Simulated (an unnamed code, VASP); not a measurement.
## One calculation of CdO, two programs

The input INCAR:

```
SYSTEM = CdO
PREC = Accurate
ENCUT = 700
EDIFF = 1E-6
ISMEAR = 0
SIGMA = 0.1
LREAL = .FALSE.
LASPH = .TRUE.
NELM = 120
ALGO = Normal
ISIF = 2
LWAVE = .FALSE.
LCHARG = .TRUE.
GGA = PE
LELF = .TRUE.
LVHAR = .TRUE.
NBANDS = 20
GGA_COMPAT = .FALSE.
```

File KPOINTS:

```
regular mesh
0
G
  16 16 16
  0 0 0
```

Contents of POSCAR:

```
CdO
1.0
    0.0000000000      2.2710837170      2.2710837170
    2.2710837170      0.0000000000      2.2710837170
    2.2710837170      2.2710837170      0.0000000000
Cd O
1 1
Direct
    0.0000000000      0.0000000000      0.0000000000
    0.5000000000      0.5000000000      0.5000000000
```

Input for the unnamed code:

```yaml
crystal:
  lattice:
    - [0.0, 2.271083717, 2.271083717]
    - [2.271083717, 0.0, 2.271083717]
    - [2.271083717, 2.271083717, 0.0]
  atoms:
    - { symbol: Cd, position: [0.0, 0.0, 0.0] }
    - { symbol: O, position: [0.5, 0.5, 0.5] }
basis:
  ecutwfc: 420
kpoints:
  mp_grid: { grid: [16, 16, 16] }
hamiltonian:
  xc: pbe
scf:
  occupations: { method: gaussian, width: 0.1 }
output:
  forces: true
  stress: true
  eigenvalues: true
```

Alike in both runs: task single point; functional PBE; k mesh 16 × 16 × 16; occupations gaussian, width 0.1 eV; no spin polarisation.

|  | VASP | unnamed code |
| --- | --- | --- |
| version | VASP 6.6.1 | unnamed code |
| potentials or method | VASP PAW PBE potentials, release 64 (Cd_sv_GW, O) | scalar-relativistic, plane waves, PAW |
| plane-wave cutoff (eV) | 700 | 420 |
| valence electrons in the cell | 26 | 26 |

|  | VASP | unnamed code | unnamed code less VASP |
| --- | --- | --- | --- |
| gap on the k mesh at the Fermi level (eV) | none | none | - |
| pressure (GPa) | 25.7 | 25.9 | +0.16 |

A gap of «none» marks a metal or a gap that the smearing closes.

Cost of the runs:

- unnamed code: 9.9 s of wall time on 1 thread (processor not recorded), started by `dft run input.yaml --threads 1 --pin off --max-ram 1331MiB --backend cpu --events-out ev --progress --plain --runs-dir out`.

Each time is that of a single run on a shared host, so it is rough. A run may also have computed things that aren't shown. The unnamed code was a development build. These times show the scale of the cost.
